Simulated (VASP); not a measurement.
Set up this calculation in VASP 6.6.1, as the native input.

| Quantity | Value |
| --- | --- |
| Task | single point |
| Functional | r2SCAN |
| Potentials or basis | VASP PAW PBE potentials, release 64 (Rb_sv, Br) |
| Cutoff | 440 eV |
| k mesh | 2 × 2 × 2 |
| Occupations | fermi-dirac, width 0.026 eV |
| Spin | no spin polarisation |
| Dipole correction | no |
| Further INCAR settings | ALGO = Normal; EDIFF = 1e-06; NBANDS = 78 |

Crystal: RbBr.

```
Rb Br
1.0
     0.00000    6.94253    6.94253
     6.94253    0.00000    6.94253
     6.94253    6.94253    0.00000
Rb Br
8 8
Direct
  0.99047 0.00245 0.00074
  0.00334 0.00023 0.49095
  0.99872 0.49836 0.99654
  0.00315 0.49392 0.50296
  0.49976 0.00221 0.00064
  0.50115 0.00216 0.50039
  0.49696 0.49480 0.00404
  0.49486 0.50526 0.49952
  0.25369 0.25539 0.24240
  0.25452 0.25431 0.74966
  0.25469 0.74834 0.25277
  0.24414 0.74536 0.75210
  0.75213 0.25012 0.25202
  0.74805 0.25021 0.75475
  0.74509 0.74950 0.26012
  0.75578 0.75040 0.74308
```

These files were run (other wordings do the same):

POSCAR

```
RbBr
1.0
    0.0000000000      6.9425310000      6.9425310000
    6.9425310000      0.0000000000      6.9425310000
    6.9425310000      6.9425310000      0.0000000000
Rb Br
8 8
Direct
   -0.0095282974      0.0024488908      0.0007395718
    0.0033375436      0.0002306075      0.4909497703
   -0.0012775600      0.4983563631     -0.0034623540
    0.0031500760      0.4939197967      0.5029572788
    0.4997633428      0.0022076243      0.0006409046
    0.5011493647      0.0021574264      0.5003895553
    0.4969619149      0.4948044884      0.0040389449
    0.4948630406      0.5052624180      0.4995198437
    0.2536895406      0.2553873364      0.2423956767
    0.2545195693      0.2543131604      0.7496588780
    0.2546857911      0.7483410589      0.2527739523
    0.2441407896      0.7453591493      0.7520981901
    0.7521339120      0.2501201651      0.2520226413
    0.7480542759      0.2502077412      0.7547506810
    0.7450942603      0.7495044675      0.2601234334
    0.7557760995      0.7503972254      0.7430774166
```

INCAR.step1

```
  PREC = Accurate
  ENCUT = 440
  ISMEAR = -1
  SIGMA = 0.026
  LREAL = F
  LASPH = T
  NELM = 120
  NBANDS = 78
  GGA = PE
  ALGO = Normal
  EDIFF = 1E-5
  LWAVE = T
  LCHARG = F
  GGA_COMPAT = F
```

INCAR.step2

```
  PREC = Accurate
  ENCUT = 440
  EDIFF = 1E-6
  ISMEAR = -1
  SIGMA = 0.026
  LREAL = F
  LASPH = T
  NELM = 120
  ALGO = Normal
  ISIF = 2
  LWAVE = F
  LCHARG = F
  METAGGA = R2SCAN
  LMIXTAU = T
  NBANDS = 78
  ISTART = 1
  GGA_COMPAT = F
```

KPOINTS

```
Automatic mesh
0
Gamma
  2 2 2
```

Potentials or basis: VASP PAW PBE potentials, release 64 (Rb_sv, Br).

Command:

```console
$ cat potpaw_PBE.64/Rb_sv/POTCAR potpaw_PBE.64/Br/POTCAR > POTCAR
$ cp INCAR.step1 INCAR
$ mpirun -np 1 vasp_std > vasp.out
$ cp INCAR.step2 INCAR
$ mpirun -np 1 vasp_std > vasp.out
```

It gave:

* Pressure: -0.1 GPa
* Largest force: 0.163 eV/Å
* Band gap on the k mesh: 4.86 eV

Caveat: the atoms stand as in a frame of molecular dynamics; the PAW data sets were made with another functional, which shifts forces and pressure a little.

It took 44 min on 1 thread of Oxide Virtual Turin-like Processor, on a shared host, peak memory 0.85 GiB.
